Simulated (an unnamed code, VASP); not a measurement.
Os3Br in VASP and in the unnamed code

```xyz
4
Lattice="3.9526 0.0000 0.0000 0.0000 3.9526 0.0000 0.0000 0.0000 3.9526" Properties=species:S:1:pos:R:3 pbc="T T T"
Os    0.0000    1.9763    1.9763
Os    1.9763    0.0000    1.9763
Os    1.9763    1.9763    0.0000
Br    0.0000    0.0000    0.0000
```

Alike in both runs: functional PBE; k mesh 12 × 12 × 12; occupations gaussian, width 0.1 eV; no spin polarisation.

The unnamed code relaxed the structure, and its values are those at the end. VASP's run is a single point on that final structure, the one shown.

|  | VASP | unnamed code |
| --- | --- | --- |
| version | VASP 6.6.1 | unnamed code |
| potentials or method | VASP PAW PBE potentials, release 64 (Os, Br) | scalar-relativistic, plane waves, PAW |
| plane-wave cutoff (eV) | 520 | 420 |
| valence electrons in the cell | 31 | 55 |

The unnamed code gave:

* gap on the k mesh at the Fermi level (eV): none
* pressure (GPa): 0.0

Task: What did VASP give for the same quantities?

Result: gap on the k mesh at the Fermi level (eV): none; pressure (GPa): 0.3.

A gap of «none» marks a metal or a gap that the smearing closes. The functional is the same, so the differences come from potentials, cutoffs and numerics. VASP's potentials hold 31 valence electrons a cell and the unnamed code's 55, so a difference there can come from the potentials and not from the codes.

Spin-orbit coupling is off throughout.

Run times:

- unnamed code: 18 s of wall time on 1 thread of an Intel Xeon 6975P-C (Granite Rapids), started by `dft run input.yaml --threads 1 --pin off --max-ram 2560MiB --backend cpu --events-out ev --progress --plain --runs-dir out`.

Each run was timed once on a host shared with other jobs, which can slow it. The unnamed code's time covers its whole relaxation, of 4 steps. The unnamed code was a development build.
